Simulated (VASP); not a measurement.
# Si: single point with PBE

The system is Si, a slab with vacuum.

```
Si
1.0
     2.67021    0.00000    0.00000
     0.00000    4.36044    0.00000
     0.00000    0.00000   22.29370
Si
6
Direct
  0.99971 0.25000 0.35402
  0.00001 0.75000 0.40567
  0.99983 0.25000 0.47239
  0.00017 0.75000 0.52761
  0.99999 0.25000 0.59433
  0.00029 0.75000 0.64598
```

```json
{
  "Program": "VASP 6.6.1",
  "Task": "single point",
  "Functional": "PBE",
  "Potentials or basis": "VASP PAW PBE potentials, release 64 (Si)",
  "Cutoff": "520 eV",
  "k mesh": "15 × 10 × 1",
  "Occupations": "fermi-dirac, width 0.1 eV",
  "Spin": "no spin polarisation"
}
```

```yaml
Largest_force: 0.006 eV/Å
Band_gap_on_the_k_mesh: zero (bands 12 and 13 overlap by 3.48 eV)
```

Forces on the atoms (eV/Å):
```
Si   0.001  0.000  0.006
Si   0.000  0.000 -0.001
Si   0.000  0.000  0.002
Si   0.000  0.000 -0.002
Si   0.000  0.000  0.001
Si  -0.001  0.000 -0.006
```

Levels at points of the mesh, in eV from the Fermi level:
| k point | band 10 | band 11 | band 12 | band 13 | band 14 | band 15 |
| --- | --- | --- | --- | --- | --- | --- |
| (0.00, 0.00, 0.00) | -2.42 | -1.90 | -0.31 | 1.01 | 1.24 | 2.55 |
| (0.00, 0.50, 0.00) | -1.54 | 1.68 | 1.68 | 3.40 | 3.40 | 4.47 |

It took 3.5 min on 1 thread of Intel(R) Xeon(R) 6975P-C (Granite Rapids), with other jobs on the host, peak memory 0.42 GiB.
